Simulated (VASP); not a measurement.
MnF2:

```xyz
3
Lattice="2.8486 0.0000 0.0000 0.0000 2.8486 0.0000 0.0000 0.0000 4.6202" Properties=species:S:1:pos:R:3 pbc="T T T"
Mn    0.0000    0.0000    0.6818
F     1.4243    1.4243    0.0298
F     0.0000    0.0000    3.5106
```

The cell was generated, and may not be a known phase.

* Program: VASP 6.6.1
* Task: relaxation of cell and atoms
* Functional: PBE
* Potentials or basis: VASP PAW PBE potentials, release 64 (Mn_pv, F)
* Cutoff: 600 eV
* k mesh: 6 × 6 × 4
* Occupations: gaussian, width 0.1 eV
* Spin: collinear spin, ferromagnetic start
* Starting moments: [4.0, 0.0, 0.0] μB

At the start: pressure 20.5 GPa; volume 12.50 Å³/atom.

**Question.** Where does the relaxation end?

**Answer.** Over 13 steps the energy falls by 930.6 meV/atom and the volume is 13.72 Å³/atom (+9.8 %); space group P4mm (No. 99, to 0.1 Å) before, P4/mmm (No. 123, to 0.1 Å); moment 5.00 μB per cell.

The path:
| step | energy change (eV) | largest force (eV/Å) | pressure (GPa) | volume (Å³) |
| --- | --- | --- | --- | --- |
| 1 | 0.0000 | 3.8467 | 20.49 | 37.49 |
| 2 | -1.3787 | 2.0634 | -8.05 | 46.68 |
| 3 | -1.4214 | 1.8444 | -12.24 | 49.84 |
| 4 | -2.4124 | 1.5212 | -7.65 | 46.76 |
| 5 | -2.4204 | 1.5521 | -6.68 | 46.46 |
| 6 | -2.6144 | 1.6667 | 2.64 | 41.45 |
| 7 | -2.6356 | 0.9032 | -0.25 | 42.54 |
| 8 | -2.7650 | 0.3321 | -0.12 | 40.95 |
| 9 | -2.7651 | 0.3283 | -0.08 | 40.91 |
| 10 | -2.7746 | 0.2640 | 0.46 | 40.76 |
| 11 | -2.7840 | 0.2312 | 1.58 | 40.44 |
| 12 | -2.7901 | 0.1075 | 0.61 | 40.82 |
| 13 | -2.7918 | 0.0253 | -0.18 | 41.16 |

Final structure:
```
CELL_PARAMETERS angstrom
3.22069 0.00000 0.00000
0.00000 3.22069 0.00000
0.00000 0.00000 3.96851
ATOMIC_POSITIONS crystal
Mn 0.00000 0.00000 0.13913
F 0.50000 0.50000 0.13591
F 0.00000 0.00000 0.63882
```

Caveat: a cell with one magnetic atom can't hold antiferromagnetic order, which such compounds often take.

Run time: the PBE cell relaxation behind this (3 atoms in its input) needed 3 min (wall time) on one MPI rank of Intel Xeon 6975P-C (Granite Rapids). Launch command: `mpirun -np 1 vasp_std > vasp.out`. The host was shared with other jobs, which can slow a run.
